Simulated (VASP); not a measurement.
B3C2:

```
B C
1.0
     4.84936    0.00000    0.00000
     0.00000    4.84936    0.00000
     0.00000    0.00000    4.84936
B C
6 4
Direct
  0.25000 0.25000 0.25000
  0.75000 0.75000 0.25000
  0.75000 0.25000 0.75000
  0.25000 0.75000 0.75000
  0.00000 0.00000 0.00000
  0.50000 0.50000 0.50000
  0.75000 0.75000 0.75000
  0.25000 0.25000 0.75000
  0.25000 0.75000 0.25000
  0.75000 0.25000 0.25000
```

The cell was generated, and may not be a known phase.

| Item | Value |
| --- | --- |
| Program | VASP 6.6.1 |
| Task | relaxation of cell and atoms |
| Functional | PBE |
| Potentials or basis | VASP PAW PBE potentials, release 64 (B, C) |
| Cutoff | 600 eV |
| k mesh | 4 × 4 × 4 |
| Occupations | gaussian, width 0.2 eV |
| Spin | no spin polarisation |

At the start: pressure -42.7 GPa; volume 11.40 Å³/atom.

How do energy, volume and symmetry change on relaxing?

Over 4 steps the energy falls by 1163.0 meV/atom and the volume is 6.28 Å³/atom (-44.9 %); space group Pn-3m (No. 224, to 0.1 Å) before and after.

Step by step:
```
step  energy change (eV)  largest force (eV/Å)  pressure (GPa)  volume (Å³)
   1              0.0000                0.0000          -42.67       114.04
   2            -10.9900                0.0000          -23.60        70.90
   3            -11.6186                0.0000           -3.72        63.94
   4            -11.6300                0.0000            0.50        62.83
```

Final structure:
```xyz
10
Lattice="3.9754 0.0000 0.0000 0.0000 3.9754 0.0000 0.0000 0.0000 3.9754" Properties=species:S:1:pos:R:3 pbc="T T T"
B     0.9939    0.9939    0.9939
B     2.9816    2.9816    0.9939
B     2.9816    0.9939    2.9816
B     0.9939    2.9816    2.9816
B     0.0000    0.0000    0.0000
B     1.9877    1.9877    1.9877
C     2.9816    2.9816    2.9816
C     0.9939    0.9939    2.9816
C     0.9939    2.9816    0.9939
C     2.9816    0.9939    0.9939
```

Caveat: the volume moved by over 15 % at a fixed basis, so the end points are rough.

Time and hardware: the PBE cell relaxation behind this (10 atoms in its input) needed 2.5 min on one MPI rank of Intel Xeon 8481C. Launch command: `mpirun -np 1 vasp_std > vasp.out`. The host was shared, so the time is rough.
